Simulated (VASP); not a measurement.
# SiGe (Pmma) in VASP: G0W0 quasiparticle levels with PBE

Aim: the G0W0 quasiparticle levels of SiGe with PBE.

Everything below comes from runs of VASP 6.6.1. Logs are shortened: lines on timing, memory, paths and dates and some standing lists are left out, and cuts for length are marked.

**1. The cell of the first run**

Symmetry: Pmma, No. 51, orthorhombic system. Conventional cell: a = 3.925 Å, b = 3.931 Å, c = 5.537 Å, α = 90.00°, β = 90.00°, γ = 90.00°. Within 3.1 Å of Si (site symmetry mm2) lie 2 Si at 2.37 Å and 2 Ge at 2.40 Å. Within 3.2 Å of Ge (site symmetry mm2) lie 2 Si at 2.40 Å and 2 Ge at 2.44 Å.

**2. G0W0 quasiparticle levels, PBE**

File POSCAR:

```
SiGe
1.0
    3.9252813520      0.0000000000      0.0000000000
    0.0000000000      3.9305886215      0.0000000000
    0.0000000000      0.0000000000      5.5368564576
Si Ge
2 2
Direct
    0.7500000000      0.0000000000      0.8799877308
    0.2500000000      0.0000000000      0.1200122692
    0.2500000000      0.5000000000      0.3693836835
    0.7500000000      0.5000000000      0.6306163165
```

File INCAR.step1:

```
SYSTEM = SiGe
  PREC = Accurate
  ENCUT = 500
  EDIFF = 1E-8
  ISMEAR = 0
  SIGMA = 0.01
  LREAL = .FALSE.
  LASPH = .TRUE.
  NELM = 60
  ALGO = Normal
  LWAVE = .TRUE.
  LCHARG = .FALSE.
  GGA = PE
```

File INCAR.step2:

```
SYSTEM = SiGe
  PREC = Accurate
  ENCUT = 500
  EDIFF = 1E-8
  ISMEAR = 0
  SIGMA = 0.01
  LREAL = .FALSE.
  LASPH = .TRUE.
  NELM = 1
  ALGO = Exact
  LWAVE = .TRUE.
  LCHARG = .FALSE.
  GGA = PE
  NBANDS = 131
  LOPTICS = .TRUE.
  ISTART = 1
```

File INCAR.step3:

```
SYSTEM = SiGe
  PREC = Accurate
  ENCUT = 500
  EDIFF = 1E-8
  ISMEAR = 0
  SIGMA = 0.01
  LREAL = .FALSE.
  LASPH = .TRUE.
  ALGO = EVGW0
  LWAVE = .FALSE.
  LCHARG = .FALSE.
  GGA = PE
  NELMGW = 1
  NBANDS = 131
  ENCUTGW = 150.0
  NOMEGA = 96
  PRECFOCK = Fast
  ISTART = 1
  NBANDSGW = 26
  OMEGAMAX = 20
```

File KPOINTS:

```
regular mesh
0
G
  4 4 2
  0 0 0
```

Potentials or basis: VASP PAW PBE potentials, release 64 (Si_GW, Ge_d_GW).

Launch:

```console
$ cat potpaw_PBE.64/Si_GW/POTCAR potpaw_PBE.64/Ge_d_GW/POTCAR > POTCAR
$ cp INCAR.step1 INCAR
$ mpirun -np 1 vasp_std > vasp.out
$ cp INCAR.step2 INCAR
$ mpirun -np 1 vasp_std > vasp.out
$ cp INCAR.step3 INCAR
$ mpirun -np 1 vasp_std > vasp.out
```

OUTCAR:

```text
SYSTEM = SiGe
   PREC = Accurate
   ENCUT = 500
   EDIFF = 1E-8
   ISMEAR = 0
   LREAL = .FALSE.
   LASPH = .TRUE.
   GGA = PE
   NELMGW = 1
   ENCUTGW = 150.0
   PRECFOCK = Fast
   ISTART = 1

 ion  position               nearest neighbor table
   1  0.750  0.000  0.880-   2 2.37   2 2.37   4 2.40   4 2.40
   2  0.250  0.000  0.120-   1 2.37   1 2.37   3 2.40   3 2.40
   3  0.250  0.500  0.369-   2 2.40   2 2.40   4 2.44   4 2.44
   4  0.750  0.500  0.631-   1 2.40   1 2.40   3 2.44   3 2.44

  LATTYP: Found a simple orthorhombic cell.
 ALAT       =     3.9252813520
 B/A-ratio  =     1.0013520737
 C/A-ratio  =     1.4105629536

  Lattice vectors:

 A1 = (   3.9252813520,   0.0000000000,   0.0000000000)
 A2 = (   0.0000000000,   3.9305886215,   0.0000000000)
 A3 = (   0.0000000000,   0.0000000000,   5.5368564576)

Analysis of symmetry for initial positions (statically):
=====================================================================
 Subroutine PRICEL returns:
 Original cell was already a primitive cell.

 Routine SETGRP: Setting up the symmetry group for a
 simple orthorhombic supercell.

 Subroutine GETGRP returns: Found  8 space group operations
 (whereof  4 operations were pure point group operations)
 out of a pool of  8 trial point group operations.

The static configuration has the point symmetry C_2h.
 The point group associated with its full space group is D_2h.

Analysis of symmetry for dynamics (positions and initial velocities):
=====================================================================
 Subroutine PRICEL returns:
 Original cell was already a primitive cell.

 Routine SETGRP: Setting up the symmetry group for a
 simple orthorhombic supercell.

 Subroutine GETGRP returns: Found  8 space group operations
 (whereof  4 operations were pure point group operations)
 out of a pool of  8 trial point group operations.

The dynamic configuration has the point symmetry C_2h.
 The point group associated with its full space group is D_2h.

 Subroutine INISYM returns: Found  8 space group operations
 (whereof  4 operations are pure point group operations),
 and found     1 'primitive' translations

----------------------------------------------------------------------------------------

                                     Primitive cell

  volume of cell :      85.4263

  direct lattice vectors                    reciprocal lattice vectors
     3.925281352  0.000000000  0.000000000     0.254758808  0.000000000  0.000000000
     0.000000000  3.930588622  0.000000000     0.000000000  0.254414821  0.000000000
     0.000000000  0.000000000  5.536856458     0.000000000  0.000000000  0.180607897

  length of vectors
     3.925281352  3.930588622  5.536856458     0.254758808  0.254414821  0.180607897

  position of ions in fractional coordinates (direct lattice)
     0.750000000  0.000000000  0.879987731
     0.250000000  0.000000000  0.120012269
     0.250000000  0.500000000  0.369383683
     0.750000000  0.500000000  0.630616317

  ion indices of the primitive-cell ions
   primitive index   ion index
                 1           1
                 2           2
                 3           3
                 4           4

----------------------------------------------------------------------------------------

 KPOINTS: regular mesh

Automatic generation of k-mesh.
 Grid dimensions read from file:
 generate k-points for:    4    4    2

 Generating k-lattice:

  Cartesian coordinates                     Fractional coordinates (reciprocal lattice)
     0.063689702  0.000000000  0.000000000     0.250000000  0.000000000  0.000000000
     0.000000000  0.063603705  0.000000000     0.000000000  0.250000000  0.000000000
     0.000000000  0.000000000  0.090303948     0.000000000  0.000000000  0.500000000

  Length of vectors
     0.063689702  0.063603705  0.090303948

  Shift w.r.t. Gamma in fractional coordinates (k-lattice)
     0.000000000  0.000000000  0.000000000

 Subroutine IBZKPT returns following result:
 ===========================================

 Found     18 irreducible k-points:

 Following reciprocal coordinates:
            Coordinates               Weight
  0.000000  0.000000  0.000000      1.000000
  0.250000  0.000000  0.000000      2.000000
  0.500000  0.000000  0.000000      1.000000
  0.000000  0.250000  0.000000      2.000000
  0.250000  0.250000  0.000000      4.000000
  0.500000  0.250000  0.000000      2.000000
[... 10 lines left out ...]
  0.250000  0.500000  0.500000      2.000000
  0.500000  0.500000  0.500000      1.000000
   k-points           NKPTS =     18   k-points in BZ     NKDIM =     32   number of bands    NBANDS=    131
   number of dos      NEDOS =    301   number of ions     NIONS =      4
   total plane-waves  NPLWV =  36000
   dimension x,y,z NGX =    30 NGY =   30 NGZ =   40
   dimension x,y,z NGXF=    60 NGYF=   60 NGZF=   80
   ions per type =               2   2
   NGX,Y,Z   is equivalent  to a cutoff of  12.71, 12.69, 12.01 a.u.
   NGXF,Y,Z  is equivalent  to a cutoff of  25.41, 25.38, 24.02 a.u.
 SYSTEM =  SiGe
   PREC   = accura    normal or accurate (medium, high low for compatibility)
   ISTART =      1    job   : 0-new  1-cont  2-samecut
   ICHARG =      0    charge: 1-file 2-atom 10-const
   ISPIN  =      1    spin polarized calculation?
   LNONCOLLINEAR =      F non collinear calculations
   LSORBIT =      F    spin-orbit coupling
   LASPH  =      T    aspherical Exc in radial PAW
   ENCUT  =  500.0 eV  36.75 Ry    6.06 a.u.   7.16  7.17 10.09*2*pi/ulx,y,z
   NELM   =     60;   NELMIN=  2; NELMDL=  0     # of ELM steps
   EDIFF  = 0.1E-07   stopping-criterion for ELM
   LREAL  =      F    real-space projection
   EDIFFG = 0.1E-06   stopping-criterion for IOM
   NSW    =      0    number of steps for IOM
   IBRION =     -1    ionic relax: 0-MD 1-quasi-New 2-CG
   NFREE  =      0    steps in history (QN), initial steepest desc. (CG)
   ISIF   =      0    stress and relaxation
   ISYM   =      3    0-nonsym 1-usesym 2-fastsym
   POTIM  = 0.5000    time-step for ionic-motion
   TEBEG  =    0.0;   TEEND  =   0.0 temperature during run
   PSTRESS=    0.0 pullay stress
   NELECT =      36.0000    total number of electrons
   NUPDOWN=      -1.0000    fix difference up-down
   EMIN   =  10.00;   EMAX   =-10.00  energy-range for DOS
   EFERMI =   0.00;   METHOD = LEGACY
   ISMEAR =     0;   SIGMA  =   0.01  broadening in eV -4-tet -1-fermi 0-gaus
   EFERMI_NEDOS =   21; number of points for ismear=-14 and -15
   IALGO  =     38    algorithm
   IMIX   =      4    mixing-type and parameters
     AMIX     =   0.40;   BMIX     =  1.00
     AMIX_MAG =   1.60;   BMIX_MAG =  1.00
  volume/ion in A,a.u.               =      21.36       144.12
  Fermi-wavevector in a.u.,A,eV,Ry     =   1.227378  2.319409 20.496599  1.506458
  Thomas-Fermi vector in A             =   2.362344
   LORBIT       =      0    0 simple, 1 ext, 2 COOP (PROOUT), +10 PAW based schemes
   GGA     = PE    functional components
   LHFCALC =     T    Hartree Fock is set to
   PRECFOCK=fast      Normal, Fast or Accurate (Low or Medium for compatibility)
   ENCUT4O =  -1.0   cutoff for four orbital integrals eV
   NKREDX  =     1    reduce k-point grid by
   NKREDY  =     1    reduce k-point grid by
   NKREDZ  =     1    reduce k-point grid by
   AEXX    =    1.0000 exact exchange contribution
   HFSCREEN=    0.0000 screening length (either q_TF or 0.3 A-1)
   HFSCREENC=   0.0000 screening length for correlation (either q_TF or 0.3 A-1)
   ENCUTFOCK=  -1.0 apply spherical cutoff to Coloumb kernel
   IVDW    =     0    specifies the selected vdW correction
   LEPSILON=     F    determine dielectric tensor
   LRPA    =     F    only Hartree local field effects (RPA)
   LRPAFORCE           =     F    calculate RPA forces
   ENCUTGW             = 150.0    cutoff for response function in eV
   ENCUTGWSOFT         = 120.0    soft cutoff for Coulomb kernel in GW response function in eV
   ENCUTLF             =  -1.0    cutoff for local field effects
   NELMGW              =     1    number of iterations in solving QP/BSE equation
   NELMHF              =     1    number of iterations in the inner HF iteration
   NKREDLFX            =     1    NKREDLFY  =   1   NKREDLFZ  =   1
 non-spin polarized calculation
 Gauss-broadening in eV      SIGMA  =   0.01
  energy-cutoff  :      500.00
  volume of cell :       85.43
 maximum number of plane-waves:      2212
 NGX is ok and might be reduce to    30
  NGX = 16; NGY = 16; NGZ = 24
   NGX = 15   NGY = 15   NGZ = 21
 maximum number of plane-waves:       380

 QP shifts <psi_nk| G(iteration)W_0 |psi_nk>: iteration 1
 for sc-GW calculations column KS-energies equals QP-energies in previous step
 and V_xc(KS)=  KS-energies - (<T + V_ion + V_H > + <T+V_H+V_ion>^1  + <V_x>^1)

 k-point   1 :       0.0000    0.0000    0.0000
  band No.  KS-energies  QP-energies   sigma(KS)   V_xc(KS)     V^pw_x(r,r')   Z            occupation Imag(sigma)

      1     -20.4692     -23.5543     -27.6770     -22.9879     -37.9682       0.6579       2.0000       0.2923
      2     -20.3792     -23.4746     -27.7022     -23.0287     -37.9792       0.6623       2.0000       0.2969
      3     -20.3719     -23.4725     -27.7220     -23.0261     -37.9817       0.6603       2.0000       0.2904
      4     -20.3334     -23.4581     -27.7820     -23.0602     -38.0381       0.6618       2.0000       0.2823
      5     -20.3267     -23.4788     -27.8170     -23.0811     -38.0700       0.6656       2.0000       0.2975
      6     -20.2770     -23.4282     -27.8741     -23.1268     -38.1168       0.6638       2.0000       0.2786
[... 18 lines left out ...]
     25      11.2635      11.1652      -7.8442      -7.7164      -2.7086       0.7686       0.0000      -0.2446
     26      12.3026      12.5711      -9.7249     -10.0888      -4.4020       0.7379       0.0000      -0.2706

 k-point   2 :       0.2500    0.0000    0.0000
  band No.  KS-energies  QP-energies   sigma(KS)   V_xc(KS)     V^pw_x(r,r')   Z            occupation Imag(sigma)

      1     -20.4659     -23.5519     -27.6656     -22.9833     -37.9572       0.6591       2.0000       0.2961
      2     -20.3903     -23.4830     -27.7082     -23.0296     -37.9862       0.6610       2.0000       0.2959
      3     -20.3398     -23.4673     -27.7768     -23.0552     -38.0351       0.6624       2.0000       0.2913
      4     -20.3328     -23.4611     -27.7905     -23.0703     -38.0439       0.6627       2.0000       0.2871
      5     -20.3328     -23.4611     -27.7905     -23.0703     -38.0439       0.6627       2.0000       0.2871
      6     -20.2625     -23.4119     -27.8872     -23.1403     -38.1276       0.6635       2.0000       0.2686
[... 468 lines left out ...]
     25      11.1551      11.4394     -10.1770     -10.5664      -4.5805       0.7301       0.0000      -0.2842
     26      11.2544      11.3634      -9.5298      -9.6783      -4.1597       0.7344       0.0000      -0.2518

 k-point  18 :       0.5000    0.5000    0.5000
  band No.  KS-energies  QP-energies   sigma(KS)   V_xc(KS)     V^pw_x(r,r')   Z            occupation Imag(sigma)

      1     -20.4284     -23.5220     -27.6983     -23.0121     -37.9777       0.6602       2.0000       0.2927
      2     -20.4284     -23.5220     -27.6983     -23.0121     -37.9777       0.6602       2.0000       0.2927
      3     -20.3449     -23.4614     -27.7599     -23.0483     -38.0258       0.6615       2.0000       0.3007
      4     -20.3449     -23.4614     -27.7599     -23.0483     -38.0258       0.6615       2.0000       0.3007
      5     -20.2842     -23.4074     -27.8348     -23.1153     -38.0724       0.6617       2.0000       0.2642
      6     -20.2842     -23.4074     -27.8348     -23.1153     -38.0724       0.6617       2.0000       0.2642
[... 18 lines left out ...]
     25       9.0685       9.2278      -9.7644      -9.9800      -4.9862       0.7385       0.0000      -0.1320
     26       9.0685       9.2278      -9.7644      -9.9800      -4.9862       0.7385       0.0000      -0.1320
```

Wall time 19 min (1 thread of Intel Xeon Platinum 8488C (Sapphire Rapids), shared host); peak memory 1.9 GiB.

Results:

```yaml
Quasiparticle_gap: 0.77 eV
Least_direct_quasiparticle_gap: 0.97 eV
Band_gap_of_the_starting_levels_on_the_mesh: 0.37 eV
Least_direct_gap_of_the_starting_levels_on_the_mesh: 0.58 eV
```

Caveat: the k points lie up to 0.57 Å⁻¹ apart; bands, screening cutoff and mesh are small and nothing is extrapolated, so the quasiparticle values aren't converged.
